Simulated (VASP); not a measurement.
# MgSe (Fm-3m) in VASP: a series of runs

MgSe is run at these levels: PBE; tasks: single point.

All numbers are computed with VASP 6.6.1; they aren't measurements. Logs are shortened: lines on timing, memory, paths and dates and some standing lists are left out, and cuts for length are marked.

## Step 1: The cell of the first run

It takes space group Fm-3m (No. 225, cubic). Conventional cell: a = 5.500 Å, b = 5.500 Å, c = 5.500 Å, α = 90.00°, β = 90.00°, γ = 90.00°. Within 3.6 Å of Mg (site symmetry m-3m) lie 6 Se at 2.75 Å. Se (site symmetry m-3m) has 6 Mg at 2.75 Å within 3.6 Å.

## Step 2: Single point, PBE

File INCAR:

```
SYSTEM = MgSe
PREC = Accurate
ENCUT = 600
EDIFF = 1E-6
ISMEAR = 0
SIGMA = 0.15
LREAL = .False.
LASPH = .True.
NELM = 120
ALGO = Normal
ISIF = 2
LWAVE = .False.
LCHARG = .False.
GGA = PE
NBANDS = 11
GGA_COMPAT = .False.
```

File KPOINTS:

```
regular mesh
0
Gamma
  4 4 4
  0 0 0
```

File POSCAR:

```
MgSe
1.0
    0.0000000000      2.7500000000      2.7500000000
    2.7500000000      0.0000000000      2.7500000000
    2.7500000000      2.7500000000      0.0000000000
Mg Se
1 1
Direct
    0.0000000000      0.0000000000      0.0000000000
    0.5000000000      0.5000000000      0.5000000000
```

Potentials or basis: VASP PAW PBE potentials, release 64 (Mg, Se).

On the command line:

```sh
$ cat potpaw_PBE.64/Mg/POTCAR potpaw_PBE.64/Se/POTCAR > POTCAR
$ mpirun -np 1 vasp_std > vasp.out
```

OUTCAR:

```text
SYSTEM = MgSe
   PREC = Accurate
   ENCUT = 600
   EDIFF = 1E-6
   ISMEAR = 0
   LREAL = .False.
   LASPH = .True.
   NELM = 120
   ISIF = 2
   GGA = PE

 ion  position               nearest neighbor table
   1  0.000  0.000  0.000-   2 2.75   2 2.75   2 2.75   2 2.75   2 2.75   2 2.75
   2  0.500  0.500  0.500-   1 2.75   1 2.75   1 2.75   1 2.75   1 2.75   1 2.75

  LATTYP: Found a face centered cubic cell.
 ALAT       =     5.5000000000

  Lattice vectors:

 A1 = (   0.0000000000,   2.7500000000,   2.7500000000)
 A2 = (   2.7500000000,   0.0000000000,   2.7500000000)
 A3 = (   2.7500000000,   2.7500000000,   0.0000000000)

Analysis of symmetry for initial positions (statically):
=====================================================================
 Subroutine PRICEL returns:
 Original cell was already a primitive cell.

 Routine SETGRP: Setting up the symmetry group for a
 face centered cubic supercell.

 Subroutine GETGRP returns: Found 48 space group operations
 (whereof 48 operations were pure point group operations)
 out of a pool of 48 trial point group operations.

The static configuration has the point symmetry O_h .

Analysis of symmetry for dynamics (positions and initial velocities):
=====================================================================
 Subroutine PRICEL returns:
 Original cell was already a primitive cell.

 Routine SETGRP: Setting up the symmetry group for a
 face centered cubic supercell.

 Subroutine GETGRP returns: Found 48 space group operations
 (whereof 48 operations were pure point group operations)
 out of a pool of 48 trial point group operations.

The dynamic configuration has the point symmetry O_h .

 Subroutine INISYM returns: Found 48 space group operations
 (whereof 48 operations are pure point group operations),
 and found     1 'primitive' translations

----------------------------------------------------------------------------------------

                                     Primitive cell

  volume of cell :      41.5938

  direct lattice vectors                    reciprocal lattice vectors
     0.000000000  2.750000000  2.750000000    -0.181818182  0.181818182  0.181818182
     2.750000000  0.000000000  2.750000000     0.181818182 -0.181818182  0.181818182
     2.750000000  2.750000000  0.000000000     0.181818182  0.181818182 -0.181818182

  length of vectors
     3.889087297  3.889087297  3.889087297     0.314918329  0.314918329  0.314918329

  position of ions in fractional coordinates (direct lattice)
     0.000000000  0.000000000  0.000000000
     0.500000000  0.500000000  0.500000000

  ion indices of the primitive-cell ions
[... 68 lines left out ...]
   PSTRESS=    0.0 pullay stress
   NELECT =       8.0000    total number of electrons
   NUPDOWN=      -1.0000    fix difference up-down
   EMIN   =  10.00;   EMAX   =-10.00  energy-range for DOS
   EFERMI =   0.00;   METHOD = LEGACY
   ISMEAR =     0;   SIGMA  =   0.15  broadening in eV -4-tet -1-fermi 0-gaus
   EFERMI_NEDOS =   21; number of points for ismear=-14 and -15
   IALGO  =     38    algorithm
   IMIX   =      4    mixing-type and parameters
     AMIX     =   0.40;   BMIX     =  1.00
     AMIX_MAG =   1.60;   BMIX_MAG =  1.00
  volume/ion in A,a.u.               =      20.80       140.34
  Fermi-wavevector in a.u.,A,eV,Ry     =   0.944993  1.785779 12.150174  0.893013
  Thomas-Fermi vector in A             =   2.072852
   LORBIT       =      0    0 simple, 1 ext, 2 COOP (PROOUT), +10 PAW based schemes
   GGA     = PE    functional components
   LHFCALC =     F    Hartree Fock is set to
   AEXX    =    0.0000 exact exchange contribution
   IVDW    =     0    specifies the selected vdW correction
   LEPSILON=     F    determine dielectric tensor
   LRPA    =     F    only Hartree local field effects (RPA)
 non-spin polarized calculation
 Gauss-broadening in eV      SIGMA  =   0.15
  energy-cutoff  :      600.00
  volume of cell :       41.59
 maximum number of plane-waves:      1411
   NGX = 15   NGY = 15   NGZ = 15

 number of electron       8.0000001 magnetization

 Free energy of the ion-electron system (eV)
  ---------------------------------------------------
  ext. energy  EPLUGINS =         0.00000000
  ---------------------------------------------------
  free energy    TOTEN  =        -7.42262097 eV

  energy without entropy =       -7.42262097  energy(sigma->0) =       -7.42262097

 E-fermi :   3.7733     XC(G=0):  -9.3707

 val. band max:        3.0384217335   @ k =   0.0000   0.0000   0.0000
 cond. band min:       4.7621943012   @ k =   0.5000   0.5000   0.0000
 fundamental gap:      1.7237725676
 Fermi energy:         3.7733196665

 k-point     1 :       0.0000    0.0000    0.0000
  band No.  band energies     occupation
      1      -9.7563      2.00000
      2       3.0384      2.00000
      3       3.0384      2.00000
      4       3.0384      2.00000
      5       5.4428      0.00000
      6      10.4355      0.00000
      7      10.4355      0.00000
      8      10.4355      0.00000
      9      12.9358      0.00000
     10      12.9358      0.00000
     11      13.9649      0.00000
[... 85 lines left out ...]
 k-point     8 :      -0.2500    0.5000    0.2500
  band No.  band energies     occupation
      1      -8.3547      2.00000
      2      -0.1743      2.00000
      3      -0.1743      2.00000
      4       0.5490      2.00000
      5       7.4515      0.00000
      6       9.8934      0.00000
      7      10.5545      0.00000
      8      10.5545      0.00000
      9      15.8966      0.00000
     10      15.8966      0.00000
     11      17.5763      0.00000

------------------------ aborting loop because EDIFF is reached ----------------------------------------

  FORCE on cell =-STRESS in cart. coord.  units (eV):
  Direction    XX          YY          ZZ          XY          YZ          ZX
  --------------------------------------------------------------------------------------
  -------------------------------------------------------------------------------------
  Total        0.1417288      0.1417288      0.1417288     -0.0000000      0.0000000     -0.0000000
  in kB        5.4593458      5.4593458      5.4593458     -0.0000000      0.0000000     -0.0000000
  external PRESSURE =       5.4593458 kB  Pullay stress =       0.0000000 kB

 VOLUME and BASIS-vectors are now :
 -----------------------------------------------------------------------------
  energy-cutoff  :      600.00
  volume of cell :       41.59
      direct lattice vectors                 reciprocal lattice vectors
     0.000000000  2.750000000  2.750000000    -0.181818182  0.181818182  0.181818182
     2.750000000  0.000000000  2.750000000     0.181818182 -0.181818182  0.181818182
     2.750000000  2.750000000  0.000000000     0.181818182  0.181818182 -0.181818182

 POSITION                                       TOTAL-FORCE (eV/Angst)
 -----------------------------------------------------------------------------------
      0.00000      0.00000      0.00000        -0.000000      0.000000     -0.000000
      2.75000      2.75000      2.75000         0.000000     -0.000000      0.000000
 -----------------------------------------------------------------------------------
    total drift:                               -0.000000     -0.000000      0.000000

  FREE ENERGIE OF THE ION-ELECTRON SYSTEM (eV)
  ---------------------------------------------------
  free  energy   TOTEN  =        -7.4226209696 eV

  energy  without entropy=       -7.4226209696  energy(sigma->0) =       -7.42262097
```

It took 3.3 s on 1 thread of Intel Xeon 6975P-C (Granite Rapids), shared host; peak memory 0.17 GiB.

What came out:

```
Free energy            : -7.4226 eV
Pressure               : 0.5 GPa
Band gap on the k mesh : 1.72 eV, indirect (least direct gap 2.40 eV)
```

Levels at points of the mesh, in eV from the valence-band top:
| k point | band 1 | band 2 | band 3 | band 4 | band 5 | band 6 | band 7 | band 8 |
| --- | --- | --- | --- | --- | --- | --- | --- | --- |
| (0.00, 0.00, 0.00) | -12.79 | 0.00 | 0.00 | 0.00 | 2.40 | 7.40 | 7.40 | 7.40 |
| (0.50, 0.00, 0.00) | -11.73 | -4.82 | -0.55 | -0.55 | 3.78 | 6.04 | 6.04 | 8.39 |
| (0.50, 0.50, 0.00) | -11.43 | -4.14 | -1.73 | -1.73 | 1.72 | 4.01 | 11.49 | 11.92 |

Caveat: the k points lie up to 0.49 Å⁻¹ apart. A k mesh can miss the band edges.

## Step 3: Single point, PBE

This run uses another cell than the first one, of 21.17 Å³/atom, 1.018 times its volume.

File INCAR:

```
ALGO = Normal ; EDIFF = 1E-6
ENCUT = 600 ; GGA = PE
GGA_COMPAT = F ; ISIF = 2
ISMEAR = 0 ; LASPH = T
LCHARG = T ; LELF = T
LREAL = F ; LVHAR = T
LWAVE = F ; NBANDS = 11
NELM = 120 ; PREC = Accurate
SIGMA = 0.15
```

File KPOINTS:

```
k-points
0
Gamma
  4 4 4
```

File POSCAR:

```
MgSe
1.0
    0.0000000000      2.7661449307      2.7661449307
    2.7661449307      0.0000000000      2.7661449307
    2.7661449307      2.7661449307      0.0000000000
Mg Se
1 1
Direct
    0.5000000000      0.5000000000      0.5000000000
    0.0000000000      0.0000000000      0.0000000000
```

Potentials or basis: VASP PAW PBE potentials, release 64 (Mg, Se).

On the command line:

```sh
$ cat potpaw_PBE.64/Mg/POTCAR potpaw_PBE.64/Se/POTCAR > POTCAR
$ mpirun -np 1 vasp_std > vasp.out
```

Wall time 3.9 s (1 thread of Intel Xeon 6975P-C (Granite Rapids), shared host); peak memory 0.16 GiB.

The run converged. Its results:

- Free energy: -7.4226 eV
- Pressure: -0.5 GPa
- Band gap on the k mesh: 1.69 eV, indirect (least direct gap 2.29 eV)

Levels at points of the mesh, in eV from the valence-band top:
```
           k point  band 2  band 3  band 4  band 5  band 6  band 7
(0.00, 0.00, 0.00)    0.00    0.00    0.00    2.29    7.40    7.40
(0.50, 0.00, 0.00)   -4.73   -0.53   -0.53    3.75    6.01    6.01
(0.50, 0.50, 0.00)   -4.04   -1.69   -1.69    1.69    4.06   11.32
```

Caveat: the k points lie up to 0.49 Å⁻¹ apart. A k mesh can miss the band edges.
